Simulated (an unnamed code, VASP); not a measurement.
## W4N: VASP beside the unnamed code

```
W N
1.0
     4.65281   -2.12720   -0.01028
     4.65281    2.12720   -0.01028
    -3.41801    0.00000    7.03261
W N
8 2
Direct
  0.36052 0.36052 0.57637
  0.13374 0.13374 0.18480
  0.88957 0.88957 0.30528
  0.86626 0.86626 0.81520
  0.11043 0.11043 0.69472
  0.62395 0.62395 0.95440
  0.63948 0.63948 0.42363
  0.37605 0.37605 0.04560
  0.61153 0.61153 0.67949
  0.38847 0.38847 0.32051
```

Change from the starting cell: the structure that the rattled cell fell into.

Alike in both runs: functional PBE; k mesh 4 × 4 × 4; occupations gaussian, width 0.1 eV; no spin polarisation.

The unnamed code relaxed the structure, and its values are those at the end. VASP's run is a single point on that final structure, the one shown.

|  | VASP | unnamed code |
| --- | --- | --- |
| version | VASP 6.6.1 | unnamed code |
| potentials or method | VASP PAW PBE potentials, release 64 (W_sv, N) | scalar-relativistic, plane waves, PAW |
| plane-wave cutoff (eV) | 520 | 420 |
| valence electrons in the cell | 122 | 122 |

The unnamed code gave:

| Property | Result |
| --- | --- |
| gap on the k mesh at the Fermi level (eV) | none |
| pressure (GPa) | -0.1 |
| rms of the force components (eV/Å) | 0.009 |

Task: Which values does VASP return?

Result: gap on the k mesh at the Fermi level (eV): none; pressure (GPa): 0.8; rms of the force components (eV/Å): 0.028.

A gap of «none» marks a metal or a gap that the smearing closes.

The k mesh is coarse, so the values compare programs but aren't converged. Spin-orbit coupling is off throughout.

Time and hardware:

- unnamed code: 32 s of wall time on 1 thread of an Intel Xeon 6975P-C (Granite Rapids), started by `dft run input.yaml --threads 1 --pin off --max-ram 2560MiB --backend cpu --events-out ev --progress --plain --runs-dir out`.

Each time is that of a single run on a shared host, so it is rough. The unnamed code's time covers its whole relaxation, of 4 steps. The unnamed code was a development build.
